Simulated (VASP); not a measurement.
# AlCo (Pm-3m) in VASP: further runs

AlCo is run at these levels: PBEsol; tasks: relaxation of cell and atoms.

All numbers are computed with VASP 6.6.1; they aren't measurements. Logs are shortened: lines on timing, memory, paths and dates and some standing lists are left out, and cuts for length are marked.

### 1 The cell of the first run

The structure is cubic, space group Pm-3m (No. 221). The conventional cell has a = 2.823 Å, b = 2.823 Å, c = 2.823 Å, α = 90.00°, β = 90.00°, γ = 90.00°. Within 3.2 Å of Al (site symmetry m-3m) lie 8 Co at 2.45 Å and 6 Al at 2.82 Å. Within 3.2 Å of Co (site symmetry m-3m) lie 8 Al at 2.45 Å and 6 Co at 2.82 Å.

### 2 Relaxation of cell and atoms, PBEsol, target pressure 10 GPa, at which the enthalpy is minimised

Input file INCAR:

```
PREC = Accurate
ENCUT = 600
EDIFF = 1E-6
ISMEAR = -1
SIGMA = 0.1
LREAL = F
LASPH = T
NELM = 80
ALGO = Normal
ISIF = 3
LWAVE = F
LCHARG = F
GGA = PS
IBRION = 2
NSW = 100
EDIFFG = -0.002
PSTRESS = 100.0
```

Input file KPOINTS:

```
regular mesh
0
Gamma
  16 16 16
```

Input file POSCAR:

```
AlCo
1.0
    2.8234231446      0.0000000000      0.0000000000
    0.0000000000      2.8234231446      0.0000000000
    0.0000000000      0.0000000000      2.8234231446
Al Co
1 1
Direct
    0.0000000000      0.0000000000      0.0000000000
    0.5000000000      0.5000000000      0.5000000000
```

Potentials or basis: VASP PAW PBE potentials, release 64 (Al, Co).

Run with:

```sh
$ cat potpaw_PBE.64/Al/POTCAR potpaw_PBE.64/Co/POTCAR > POTCAR
$ mpirun -np 1 vasp_std > vasp.out
```

OUTCAR:

```text
PREC = Accurate
   ENCUT = 600
   EDIFF = 1E-6
   ISMEAR = -1
   LREAL = F
   LASPH = T
   NELM = 80
   ISIF = 3
   GGA = PS
   IBRION = 2
   NSW = 100
   EDIFFG = -0.002
   PSTRESS = 100.0

 ion  position               nearest neighbor table
   1  0.000  0.000  0.000-   2 2.45   2 2.45   2 2.45   2 2.45   2 2.45   2 2.45   2 2.45   2 2.45

   2  0.500  0.500  0.500-   1 2.45   1 2.45   1 2.45   1 2.45   1 2.45   1 2.45   1 2.45   1 2.45

  LATTYP: Found a simple cubic cell.
 ALAT       =     2.8234231446

  Lattice vectors:

 A1 = (   2.8234231446,   0.0000000000,   0.0000000000)
 A2 = (   0.0000000000,   2.8234231446,   0.0000000000)
 A3 = (   0.0000000000,   0.0000000000,   2.8234231446)

Analysis of symmetry for initial positions (statically):
=====================================================================
 Subroutine PRICEL returns:
 Original cell was already a primitive cell.

 Routine SETGRP: Setting up the symmetry group for a
 simple cubic supercell.

 Subroutine GETGRP returns: Found 48 space group operations
 (whereof 48 operations were pure point group operations)
 out of a pool of 48 trial point group operations.

The static configuration has the point symmetry O_h .

Analysis of symmetry for dynamics (positions and initial velocities):
=====================================================================
 Subroutine PRICEL returns:
 Original cell was already a primitive cell.

 Routine SETGRP: Setting up the symmetry group for a
 simple cubic supercell.

 Subroutine GETGRP returns: Found 48 space group operations
 (whereof 48 operations were pure point group operations)
 out of a pool of 48 trial point group operations.

The dynamic configuration has the point symmetry O_h .

 Subroutine INISYM returns: Found 48 space group operations
 (whereof 48 operations are pure point group operations),
 and found     1 'primitive' translations

----------------------------------------------------------------------------------------

                                     Primitive cell

  volume of cell :      22.5075

  direct lattice vectors                    reciprocal lattice vectors
     2.823423145  0.000000000  0.000000000     0.354179997  0.000000000  0.000000000
     0.000000000  2.823423145  0.000000000     0.000000000  0.354179997  0.000000000
     0.000000000  0.000000000  2.823423145     0.000000000  0.000000000  0.354179997

  length of vectors
     2.823423145  2.823423145  2.823423145     0.354179997  0.354179997  0.354179997

  position of ions in fractional coordinates (direct lattice)
     0.000000000  0.000000000  0.000000000
     0.500000000  0.500000000  0.500000000

  ion indices of the primitive-cell ions
   primitive index   ion index
                 1           1
                 2           2

----------------------------------------------------------------------------------------

 KPOINTS: regular mesh

Automatic generation of k-mesh.
 Grid dimensions read from file:
 generate k-points for:   16   16   16

 Generating k-lattice:

  Cartesian coordinates                     Fractional coordinates (reciprocal lattice)
     0.022136250  0.000000000  0.000000000     0.062500000  0.000000000  0.000000000
     0.000000000  0.022136250  0.000000000     0.000000000  0.062500000  0.000000000
     0.000000000  0.000000000  0.022136250     0.000000000  0.000000000  0.062500000

  Length of vectors
     0.022136250  0.022136250  0.022136250

  Shift w.r.t. Gamma in fractional coordinates (k-lattice)
     0.000000000  0.000000000  0.000000000

 Subroutine IBZKPT returns following result:
 ===========================================

 Found    165 irreducible k-points:

 Following reciprocal coordinates:
            Coordinates               Weight
  0.000000  0.000000  0.000000      1.000000
  0.062500  0.000000  0.000000      6.000000
  0.125000  0.000000  0.000000      6.000000
  0.187500  0.000000  0.000000      6.000000
  0.250000  0.000000  0.000000      6.000000
  0.312500  0.000000  0.000000      6.000000
[... 16 lines left out ...]
  0.437500  0.125000  0.000000     24.000000
  0.500000  0.125000  0.000000     12.000000
 [... further k-points ...]
   k-points           NKPTS =    165   k-points in BZ     NKDIM =    165   number of bands    NBANDS=     10
   number of dos      NEDOS =    301   number of ions     NIONS =      2
   total plane-waves  NPLWV =  13824
   dimension x,y,z NGX =    24 NGY =   24 NGZ =   24
   dimension x,y,z NGXF=    48 NGYF=   48 NGZF=   48
   ions per type =               1   1
   NGX,Y,Z   is equivalent  to a cutoff of  14.13, 14.13, 14.13 a.u.
   NGXF,Y,Z  is equivalent  to a cutoff of  28.26, 28.26, 28.26 a.u.
 SYSTEM =  unknown system
   PREC   = accura    normal or accurate (medium, high low for compatibility)
   ISTART =      0    job   : 0-new  1-cont  2-samecut
   ICHARG =      2    charge: 1-file 2-atom 10-const
   ISPIN  =      1    spin polarized calculation?
   LNONCOLLINEAR =      F non collinear calculations
   LSORBIT =      F    spin-orbit coupling
   LASPH  =      T    aspherical Exc in radial PAW
   ENCUT  =  600.0 eV  44.10 Ry    6.64 a.u.   5.64  5.64  5.64*2*pi/ulx,y,z
   NELM   =     80;   NELMIN=  2; NELMDL= -5     # of ELM steps
   EDIFF  = 0.1E-05   stopping-criterion for ELM
   LREAL  =      F    real-space projection
   EDIFFG = -.2E-02   stopping-criterion for IOM
   NSW    =    100    number of steps for IOM
   IBRION =      2    ionic relax: 0-MD 1-quasi-New 2-CG
   NFREE  =      1    steps in history (QN), initial steepest desc. (CG)
   ISIF   =      3    stress and relaxation
   ISYM   =      2    0-nonsym 1-usesym 2-fastsym
   POTIM  = 0.5000    time-step for ionic-motion
   TEBEG  =    0.0;   TEEND  =   0.0 temperature during run
   PSTRESS=  100.0 pullay stress
   NELECT =      12.0000    total number of electrons
   NUPDOWN=      -1.0000    fix difference up-down
   EMIN   =  10.00;   EMAX   =-10.00  energy-range for DOS
   EFERMI =   0.00;   METHOD = LEGACY
   ISMEAR =    -1;   SIGMA  =   0.10  broadening in eV -4-tet -1-fermi 0-gaus
   EFERMI_NEDOS =   21; number of points for ismear=-14 and -15
   IALGO  =     38    algorithm
   IMIX   =      4    mixing-type and parameters
     AMIX     =   0.40;   BMIX     =  1.00
     AMIX_MAG =   1.60;   BMIX_MAG =  1.00
  volume/ion in A,a.u.               =      11.25        75.94
  Fermi-wavevector in a.u.,A,eV,Ry     =   1.327474  2.508562 23.976004  1.762187
  Thomas-Fermi vector in A             =   2.456783
   LORBIT       =      0    0 simple, 1 ext, 2 COOP (PROOUT), +10 PAW based schemes
   GGA     = PS    functional components
   LHFCALC =     F    Hartree Fock is set to
   AEXX    =    0.0000 exact exchange contribution
   IVDW    =     0    specifies the selected vdW correction
   LEPSILON=     F    determine dielectric tensor
   LRPA    =     F    only Hartree local field effects (RPA)
 conjugate gradient relaxation of ions
 non-spin polarized calculation
  energy-cutoff  :      600.00
  volume of cell :       22.51
 maximum number of plane-waves:       768
 NGX is ok and might be reduce to    24
   NGX = 11   NGY = 11   NGZ = 11

--------------------------------------- Ionic step        1  -------------------------------------------

 number of electron      11.9999996 magnetization

 Free energy of the ion-electron system (eV)
  ---------------------------------------------------
  ext. energy  EPLUGINS =         0.00000000
  ---------------------------------------------------
  free energy    TOTEN  =       -13.09506036 eV

  energy without entropy =      -13.06680258  energy(sigma->0) =      -13.08093147

------------------------ aborting loop because EDIFF is reached ----------------------------------------

  FORCE on cell =-STRESS in cart. coord.  units (eV):
  Direction    XX          YY          ZZ          XY          YZ          ZX
  --------------------------------------------------------------------------------------
  -------------------------------------------------------------------------------------
  Total        0.0072727      0.0072727      0.0072727     -0.0000000     -0.0000000      0.0000000
  in kB        0.5176983      0.5176983      0.5176983     -0.0000000     -0.0000000      0.0000000
  external PRESSURE =     -99.4823017 kB  Pullay stress =     100.0000000 kB
[... 175 lines left out ...]
  enthalpy is  TOTEN    =       -11.7234674249 eV   P V=        1.3413338767

--------------------------------------- Ionic step        6  -------------------------------------------

 number of electron      12.0000003 magnetization

 Free energy of the ion-electron system (eV)
  ---------------------------------------------------
  ext. energy  EPLUGINS =         0.00000000
  ---------------------------------------------------
  free energy    TOTEN  =       -13.06422155 eV

  energy without entropy =      -13.03835171  energy(sigma->0) =      -13.05128663

 E-fermi :  11.4378     XC(G=0): -12.7559

 val. band max:       11.4174059543   @ k =   0.4375   0.3750   0.3750
 cond. band min:      11.4418103481   @ k =   0.5000   0.3750   0.0625
 fundamental gap:      0.0244043938
 Fermi energy:        11.4378222218

 k-point     1 :       0.0000    0.0000    0.0000
  band No.  band energies     occupation
      1      -0.1041      2.00000
      2       8.1434      2.00000
      3       8.1434      2.00000
      4      10.5715      1.99965
      5      10.5715      1.99965
      6      10.5715      1.99965
      7      17.8319      0.00000
      8      17.8319      0.00000
      9      17.8319      0.00000
     10      20.5472      0.00000
[... 287 lines left out ...]
 k-point    24 :       0.5000    0.1250    0.0000
  band No.  band energies     occupation
      1       4.6196      2.00000
      2       4.7664      2.00000
      3       8.8799      2.00000
      4       9.4879      2.00000
      5       9.6346      2.00000
      6      10.5539      1.99971
      7      11.6749      0.17082
      8      19.1274      0.00000
      9      20.4474      0.00000
     10      23.0052      0.00000

 [... further k-points ...]

------------------------ aborting loop because EDIFF is reached ----------------------------------------

  FORCE on cell =-STRESS in cart. coord.  units (eV):
  Direction    XX          YY          ZZ          XY          YZ          ZX
  --------------------------------------------------------------------------------------
  -------------------------------------------------------------------------------------
  Total        1.3405535      1.3405535      1.3405535      0.0000000     -0.0000000      0.0000000
  in kB       99.9853095     99.9853095     99.9853095      0.0000000     -0.0000000      0.0000000
  external PRESSURE =      -0.0146905 kB  Pullay stress =     100.0000000 kB
[... 17 lines left out ...]
  FREE ENERGIE OF THE ION-ELECTRON SYSTEM (eV)
  ---------------------------------------------------
  free  energy   TOTEN  =       -13.0642215501 eV

  energy  without entropy=      -13.0383517141  energy(sigma->0) =      -13.05128663

  enthalpy is  TOTEN    =       -11.7234711200 eV   P V=        1.3407504302

 reached required accuracy - stopping structural energy minimisation
```

Run time: 3 min. Hardware: 1 thread of Intel Xeon 8259CL, shared host; peak memory 0.19 GiB.

What came out:

```
Free energy                                                : -13.0642 eV
Relaxed volume                                             : 10.74 Å³/atom
Relaxed cell                                               : a = 2.780 Å, b = 2.780 Å, c = 2.780 Å, α = 90.00°, β = 90.00°, γ = 90.00°
Space group after relaxing (to 0.1 Å)                      : Pm-3m (No. 221)
Energy change on relaxing (the run minimises the enthalpy) : +15.4 meV/atom
Ionic steps                                                : 6
Pressure after relaxing                                    : 10.0 GPa
Band gap on the k mesh                                     : zero (bands 6 and 7 overlap by 2.64 eV)
```

The path:
| step | energy change (eV) | largest force (eV/Å) | pressure (GPa) | volume (Å³) |
| --- | --- | --- | --- | --- |
| 1 | 0.0000 | 0.0000 | 0.05 | 22.51 |
| 2 | 0.1557 | 0.0000 | 24.74 | 20.31 |
| 3 | 0.0301 | 0.0000 | 9.88 | 21.49 |
| 4 | 0.0313 | 0.0000 | 10.09 | 21.47 |
| 5 | 0.0303 | 0.0000 | 9.89 | 21.49 |
| 6 | 0.0308 | 0.0000 | 10.00 | 21.48 |

Final structure:
```
CELL_PARAMETERS angstrom
2.77984 0.00000 0.00000
0.00000 2.77984 0.00000
0.00000 0.00000 2.77984
ATOMIC_POSITIONS crystal
Al 0.00000 0.00000 0.00000
Co 0.50000 0.50000 0.50000
```

Levels at points of the mesh, in eV from the Fermi level:
```tsv
k point	band 4	band 5	band 6	band 7	band 8	band 9
(0.00, 0.00, 0.00)	-0.87	-0.87	-0.87	6.39	6.39	6.39
(0.50, 0.00, 0.00)	-1.83	-1.83	-0.74	0.25	8.55	11.05
(0.50, 0.50, 0.00)	-2.78	-1.62	-1.62	-0.23	2.68	4.00
(0.50, 0.50, 0.50)	-0.19	-0.19	2.41	2.41	2.41	4.90
```

Caveat: the cell is relaxed towards a set pressure, so the run minimises the enthalpy, not the energy; the PAW data sets were made with another functional, which shifts forces and pressure a little; the run has no spin polarisation. Spin polarisation is off, so any magnetic state and its effect on volume and gap are missing.

### 3 Relaxation of cell and atoms, PBEsol, target pressure 15 GPa, at which the enthalpy is minimised

Input file INCAR:

```
  ALGO = Normal
  EDIFF = 1E-6
  EDIFFG = -0.002
  ENCUT = 600
  GGA = PS
  IBRION = 2
  ISIF = 3
  ISMEAR = -1
  LASPH = True
  LCHARG = False
  LREAL = False
  LWAVE = False
  NELM = 80
  NSW = 100
  PREC = Accurate
  PSTRESS = 150.0
  SIGMA = 0.1
```

Input file KPOINTS:

```
k-points
0
Gamma
  16 16 16
```

POSCAR is that of step 2.

Potentials or basis: VASP PAW PBE potentials, release 64 (Al, Co).

Run with:

```sh
$ cat potpaw_PBE.64/Al/POTCAR potpaw_PBE.64/Co/POTCAR > POTCAR
$ mpirun -np 1 vasp_std > vasp.out
```

OUTCAR:

```text
EDIFF = 1E-6
   EDIFFG = -0.002
   ENCUT = 600
   GGA = PS
   IBRION = 2
   ISIF = 3
   ISMEAR = -1
   LASPH = True
   LREAL = False
   NELM = 80
   NSW = 100
   PREC = Accurate
   PSTRESS = 150.0

 ion  position               nearest neighbor table
   1  0.000  0.000  0.000-   2 2.45   2 2.45   2 2.45   2 2.45   2 2.45   2 2.45   2 2.45   2 2.45

   2  0.500  0.500  0.500-   1 2.45   1 2.45   1 2.45   1 2.45   1 2.45   1 2.45   1 2.45   1 2.45

  LATTYP: Found a simple cubic cell.
 ALAT       =     2.8234231446

  Lattice vectors:

 A1 = (   2.8234231446,   0.0000000000,   0.0000000000)
 A2 = (   0.0000000000,   2.8234231446,   0.0000000000)
 A3 = (   0.0000000000,   0.0000000000,   2.8234231446)

Analysis of symmetry for initial positions (statically):
=====================================================================
 Subroutine PRICEL returns:
 Original cell was already a primitive cell.

 Routine SETGRP: Setting up the symmetry group for a
 simple cubic supercell.

 Subroutine GETGRP returns: Found 48 space group operations
 (whereof 48 operations were pure point group operations)
 out of a pool of 48 trial point group operations.

The static configuration has the point symmetry O_h .

[... 170 lines left out ...]
  in kB        0.5176983      0.5176983      0.5176983     -0.0000000     -0.0000000      0.0000000
  external PRESSURE =    -149.4823017 kB  Pullay stress =     150.0000000 kB
[... 101 lines left out ...]
--------------------------------------- Ionic step        4  -------------------------------------------

 number of electron      12.0000002 magnetization

 Free energy of the ion-electron system (eV)
  ---------------------------------------------------
  ext. energy  EPLUGINS =         0.00000000
  ---------------------------------------------------
  free energy    TOTEN  =       -13.03055780 eV

  energy without entropy =      -13.00568459  energy(sigma->0) =      -13.01812120

 E-fermi :  11.7357     XC(G=0): -12.8593

 val. band max:       11.7123707235   @ k =   0.5000   0.3750   0.0000
 cond. band min:      11.7389912126   @ k =   0.5000   0.3750   0.0625
 fundamental gap:      0.0266204892
 Fermi energy:        11.7356687325

 k-point     1 :       0.0000    0.0000    0.0000
  band No.  band energies     occupation
      1       0.0463      2.00000
      2       8.3344      2.00000
      3       8.3344      2.00000
      4      10.8392      1.99974
      5      10.8392      1.99974
      6      10.8392      1.99974
      7      18.2378      0.00000
      8      18.2378      0.00000
      9      18.2378      0.00000
     10      20.9295      0.00000
[... 287 lines left out ...]
 k-point    24 :       0.5000    0.1250    0.0000
  band No.  band energies     occupation
      1       4.8419      2.00000
      2       4.9561      2.00000
      3       9.0947      2.00000
      4       9.7280      2.00000
      5       9.8770      2.00000
      6      10.8209      1.99979
      7      11.9824      0.15630
      8      19.4896      0.00000
      9      20.8547      0.00000
     10      23.4300      0.00000

 [... further k-points ...]

------------------------ aborting loop because EDIFF is reached ----------------------------------------

  FORCE on cell =-STRESS in cart. coord.  units (eV):
  Direction    XX          YY          ZZ          XY          YZ          ZX
  --------------------------------------------------------------------------------------
  -------------------------------------------------------------------------------------
  Total        1.9701245      1.9701245      1.9701245      0.0000000      0.0000000     -0.0000000
  in kB      149.9688359    149.9688359    149.9688359      0.0000000      0.0000000     -0.0000000
  external PRESSURE =      -0.0311641 kB  Pullay stress =     150.0000000 kB
[... 21 lines left out ...]
  energy  without entropy=      -13.0056845944  energy(sigma->0) =      -13.01812120

  enthalpy is  TOTEN    =       -11.0600239015 eV   P V=        1.9705338999

 reached required accuracy - stopping structural energy minimisation
```

OSZICAR:

```text
N       E                     dE             d eps       ncg     rms          rms(c)
DAV:   1     0.382064998877E+02    0.38206E+02   -0.59886E+03  3308   0.143E+03
DAV:   2    -0.135388067330E+02   -0.51745E+02   -0.49057E+02  3312   0.200E+02
DAV:   3    -0.149852499868E+02   -0.14464E+01   -0.14314E+01  3982   0.437E+01
DAV:   4    -0.150085558273E+02   -0.23306E-01   -0.23295E-01  3936   0.495E+00
[... 32 lines left out ...]
DAV:   1    -0.130308782152E+02    0.22674E-02   -0.47241E-03  3522   0.124E+00    0.161E-01
DAV:   2    -0.130312628590E+02   -0.38464E-03   -0.12011E-02  3698   0.169E+00    0.205E-01
DAV:   3    -0.130305700143E+02    0.69284E-03   -0.50224E-03  3676   0.110E+00    0.256E-02
DAV:   4    -0.130305578620E+02    0.12152E-04   -0.35080E-05  3508   0.630E-02    0.294E-03
DAV:   5    -0.130305578014E+02    0.60611E-07   -0.50176E-07  1710   0.961E-03
   4 F= -.11060024E+02 E0= -.11047587E+02  d E =-.721773E-01
```

It took 2.1 min on 1 thread of Intel Xeon 8259CL, shared host; peak memory 0.19 GiB.

What came out:

- Free energy: -13.0306 eV
- Relaxed volume: 10.52 Å³/atom
- Relaxed cell: a = 2.761 Å, b = 2.761 Å, c = 2.761 Å, α = 90.00°, β = 90.00°, γ = 90.00°
- Space group after relaxing (to 0.1 Å): Pm-3m (No. 221)
- Energy change on relaxing (the run minimises the enthalpy): +32.3 meV/atom
- Ionic steps: 4
- Pressure after relaxing: 15.0 GPa
- Band gap on the k mesh: zero (bands 6 and 7 overlap by 2.65 eV)

The path:
| step | energy change (eV) | largest force (eV/Å) | pressure (GPa) | volume (Å³) |
| --- | --- | --- | --- | --- |
| 1 | 0.0000 | 0.0000 | 0.05 | 22.51 |
| 2 | 0.3721 | 0.0000 | 42.05 | 19.26 |
| 3 | 0.0619 | 0.0000 | 14.69 | 21.08 |
| 4 | 0.0645 | 0.0000 | 15.00 | 21.05 |

Final structure:
```yaml
crystal:
  lattice:
    - [2.76101, 0.00000, 0.00000]
    - [0.00000, 2.76101, 0.00000]
    - [0.00000, 0.00000, 2.76101]
  atoms:
    - { symbol: Al, position: [0.00000, 0.00000, 0.00000] }
    - { symbol: Co, position: [0.50000, 0.50000, 0.50000] }
```

Levels at points of the mesh, in eV from the Fermi level:
| k point | band 4 | band 5 | band 6 | band 7 | band 8 | band 9 |
| --- | --- | --- | --- | --- | --- | --- |
| (0.00, 0.00, 0.00) | -0.90 | -0.90 | -0.90 | 6.50 | 6.50 | 6.50 |
| (0.50, 0.00, 0.00) | -1.89 | -1.89 | -0.76 | 0.26 | 8.57 | 11.17 |
| (0.50, 0.50, 0.00) | -2.83 | -1.68 | -1.68 | -0.24 | 2.74 | 4.13 |
| (0.50, 0.50, 0.50) | -0.20 | -0.20 | 2.41 | 2.41 | 2.41 | 5.10 |

Caveat: the cell is relaxed towards a set pressure, so the run minimises the enthalpy, not the energy; the PAW data sets were made with another functional, which shifts forces and pressure a little; the run has no spin polarisation.

The gap in the log of VASP goes by the Fermi energy; the results here count the filled bands.